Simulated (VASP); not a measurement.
Input of a VASP 6.6.1 run:

File INCAR:

```
SYSTEM = Ga36HN36
PREC = Accurate ; ENCUT = 520
EDIFF = 1E-6 ; ISMEAR = 0
SIGMA = 0.01 ; LREAL = Auto
LASPH = .TRUE. ; NELM = 120
ALGO = Normal ; ISIF = 2
LWAVE = .FALSE. ; LCHARG = .TRUE.
GGA = PE ; LELF = .TRUE.
LVHAR = .TRUE. ; NBANDS = 366
NELECT = 650.0 ; GGA_COMPAT = .FALSE.
ISYM = -1
```

The input KPOINTS:

```
explicit points
1
Reciprocal
  0.25000000   0.25000000   0.25000000 1
```

File POSCAR:

```
Ga36HN36
1.0
    9.6558640376      0.0000000000      0.0000000000
   -4.8279320188      8.3622235521      0.0000000000
    0.0000000000      0.0000000000     10.4870679900
Ga N H
36 36 1
Direct
    0.2221430323      0.1113590488      0.2483623548
    0.1109105486      0.2225881370      0.5017639871
    0.2226882534      0.1109242831      0.7497851912
    0.1105726586      0.2229890720      0.9994565400
    0.2201880138      0.4434045078      0.2511863632
    0.1109206698      0.5556704855      0.5016549893
    0.2241644403      0.4452644741      0.7528407745
    0.1107210899      0.5548673880      0.9993775587
    0.2221318691      0.7772093831      0.2483731439
    0.1116619205      0.8895061261      0.4981326697
    0.2226748498      0.7781238133      0.7497633266
    0.1121316380      0.8896343166      0.9980689945
    0.5562785611      0.1114205298      0.2484150061
    0.4439821996      0.2218524411      0.4981435733
    0.5554915667      0.1108906797      0.7497603205
    0.4438076598      0.2212931289      0.9980469170
    0.5563999133      0.4459301979      0.2491593835
    0.4436800668      0.5555602249      0.4987789465
    0.5550795360      0.4426759505      0.7465952797
    0.4590683652      0.5630080381      1.0027179329
    0.5564280305      0.7772206859      0.2494520057
    0.4439089286      0.8895918455      0.4982606863
    0.5550724896      0.7786292878      0.7467847938
    0.4437693108      0.8897052509      0.9980539217
    0.8902008632      0.1133403178      0.2512086195
    0.7778564877      0.2226134792      0.5016759531
    0.8883881935      0.1094567119      0.7528479058
    0.7785790457      0.2227156992      0.9994093892
    0.8900301935      0.4433463123      0.2509335783
    0.7780239323      0.5554426308      0.4987052631
    0.8885564739      0.4450373011      0.7527590658
    0.7706639322      0.5627456602      1.0021367465
    0.8875562365      0.7770494421      0.2491943739
    0.7779813385      0.8898395241      0.4987912108
    0.8909113820      0.7784392761      0.7465844573
    0.7705578654      0.8745022126      1.0027348323
    0.2217018284      0.1117400293      0.4369969060
    0.1111379158      0.2224125645      0.1883920698
    0.2219937470      0.1114042888      0.9379572219
    0.1113072979      0.2223156658      0.6898030088
    0.2205447617      0.4438964267      0.4399325649
    0.1110397008      0.5551288956      0.1883590588
    0.2262138302      0.4467532692      0.9403849892
    0.1113541277      0.5553590558      0.6897313163
    0.2217064296      0.7772681740      0.4369727416
    0.1108720800      0.8886390848      0.1873843007
    0.2221222416      0.7779429066      0.9378741403
    0.1132352548      0.8897783330      0.6853428456
    0.5562219540      0.1118395183      0.4370096113
    0.4448110365      0.2226014210      0.1873699010
    0.5555046236      0.1113508113      0.9378527552
    0.4438071194      0.2203098749      0.6853422432
    0.5552825161      0.4444040752      0.4380670291
    0.4388066046      0.5528275586      0.1937027630
    0.5510848927      0.4353011818      0.9307412298
    0.4444974708      0.5553808851      0.6864084114
    0.5551841646      0.7783332633      0.4383065735
    0.4447563644      0.8887758923      0.1873668875
    0.5510493730      0.7826483937      0.9311231073
    0.4437682000      0.8897715100      0.6854616144
    0.8895313376      0.1129398873      0.4399931659
    0.7783036869      0.2223552567      0.1883870043
    0.8867892245      0.1073417346      0.9404007630
    0.7782129267      0.2221777961      0.6897200728
    0.8895968421      0.4439656066      0.4397289121
    0.7805931391      0.5527572240      0.1929287044
    0.8871519479      0.4462272728      0.9403042501
    0.7782843327      0.5551882815      0.6862738693
    0.8890661371      0.7781636304      0.4381008734
    0.7808015576      0.8947428598      0.1937405303
    0.8981063827      0.7822363414      0.9307362929
    0.7782546766      0.8890857623      0.6864236623
    0.6665768004      0.6668350861      0.0644780663
```

Potentials or basis: VASP PAW PBE potentials, release 64 (Ga_d, N, H).

Command:

```console
$ cat potpaw_PBE.64/Ga_d/POTCAR potpaw_PBE.64/N/POTCAR potpaw_PBE.64/H/POTCAR > POTCAR
$ mpirun -np 1 vasp_std > vasp.out
```

Problem. Predict the largest force.

Solution. 0.018 eV/Å.

Forces in eV/Å, atoms in the order of the input:
```
Ga   0.000  0.001  0.005
Ga  -0.001  0.002 -0.004
Ga   0.001  0.000 -0.004
Ga  -0.003  0.002 -0.002
Ga   0.005  0.003  0.003
Ga  -0.003 -0.002 -0.002
Ga   0.003  0.000 -0.004
Ga  -0.003 -0.003  0.001
Ga   0.003 -0.004  0.003
Ga  -0.001  0.001  0.000
Ga   0.002 -0.002 -0.004
Ga  -0.006 -0.004 -0.009
Ga   0.005  0.000  0.003
Ga   0.000  0.002  0.000
Ga   0.002 -0.001 -0.003
Ga   0.001  0.008 -0.008
Ga   0.000  0.004  0.013
Ga  -0.001  0.001  0.003
Ga   0.000 -0.001  0.003
Ga   0.004  0.004  0.006
Ga   0.004 -0.003  0.000
Ga  -0.001  0.001  0.000
Ga   0.001 -0.001  0.005
Ga   0.006 -0.003 -0.012
Ga   0.001 -0.006  0.001
Ga   0.002  0.004 -0.002
Ga   0.000 -0.004 -0.004
Ga   0.002  0.004 -0.001
Ga  -0.001  0.000  0.002
Ga  -0.002  0.002  0.004
Ga  -0.005  0.001 -0.001
Ga   0.002 -0.001  0.000
Ga  -0.003 -0.002  0.010
Ga  -0.001  0.001  0.004
Ga   0.000 -0.002  0.002
Ga  -0.002 -0.003  0.001
N    0.001 -0.001 -0.004
N    0.001 -0.001  0.000
N    0.002 -0.001  0.004
N    0.003 -0.003  0.000
N   -0.002  0.000 -0.001
N    0.002 -0.001  0.000
N   -0.007 -0.003 -0.001
N    0.000  0.002  0.001
N   -0.002  0.002 -0.004
N    0.003  0.000 -0.005
N   -0.001  0.006  0.005
N    0.000 -0.002  0.001
N   -0.003  0.000 -0.005
N    0.001 -0.004 -0.004
N   -0.005 -0.001  0.005
N    0.000 -0.002  0.001
N   -0.002  0.001  0.002
N   -0.004 -0.010  0.005
N   -0.001 -0.013 -0.005
N    0.000  0.000  0.002
N    0.000  0.000 -0.001
N   -0.001  0.000 -0.002
N   -0.014  0.008 -0.007
N    0.000 -0.001  0.001
N    0.000  0.002 -0.003
N    0.002 -0.001  0.000
N    0.000  0.007  0.000
N   -0.002 -0.003  0.000
N   -0.001  0.001 -0.001
N    0.006 -0.004  0.000
N    0.004 -0.001  0.000
N   -0.001  0.001  0.003
N    0.000  0.002  0.000
N    0.006  0.005  0.004
N    0.011  0.008 -0.005
N    0.000 -0.002  0.001
H   -0.006  0.006  0.005
```

Caveat: the cell carries a net charge on a neutralising background, which shifts energy and pressure.

Cost: the PBE single point behind this (73 atoms in its input) took 23 min of wall time on one MPI rank of Intel Xeon Platinum 8259CL (Skylake/Cascade Lake). The host was shared with other jobs, which can slow a run.
